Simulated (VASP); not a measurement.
The system is Na.

```
Na
1.0
    -2.11750    2.11750    2.11750
     2.11750   -2.11750    2.11750
     2.11750    2.11750   -2.11750
Na
1
Direct
  0.00000 0.00000 0.00000
```

```yaml
Program: VASP 6.6.1
Task: relaxation of cell and atoms
Functional: LDA
Potentials_or_basis: VASP PAW LDA potentials, release 64 (Na_pv)
Cutoff: 500 eV
k_mesh: 12 × 12 × 12
Occupations: gaussian, width 0.1 eV
Spin: no spin polarisation
```

At the start: pressure -1.0 GPa; volume 37.98 Å³/atom.

Q: Where does the relaxation end?

A: Over 4 steps the energy falls by 15.6 meV/atom and the volume is 33.31 Å³/atom (-12.3 %); space group Im-3m (No. 229, to 0.1 Å) before and after.

The path:
```
step  energy change (eV)  largest force (eV/Å)  pressure (GPa)  volume (Å³)
   1              0.0000                0.0000           -0.97        37.98
   2             -0.0068                0.0000           -0.78        36.73
   3             -0.0155                0.0000            0.04        33.15
   4             -0.0156                0.0000            0.00        33.31
```

Final structure:
```yaml
crystal:
  lattice:
    - [-2.02697, 2.02697, 2.02697]
    - [2.02697, -2.02697, 2.02697]
    - [2.02697, 2.02697, -2.02697]
  atoms:
    - { symbol: Na, position: [0.00000, 0.00000, 0.00000] }
```

The LDA cell relaxation behind this needed 65 s of wall time on one MPI rank of Intel Xeon 8481C. Command: `mpirun -np 1 vasp_std > vasp.out`. The host was shared with other jobs, which can slow a run.
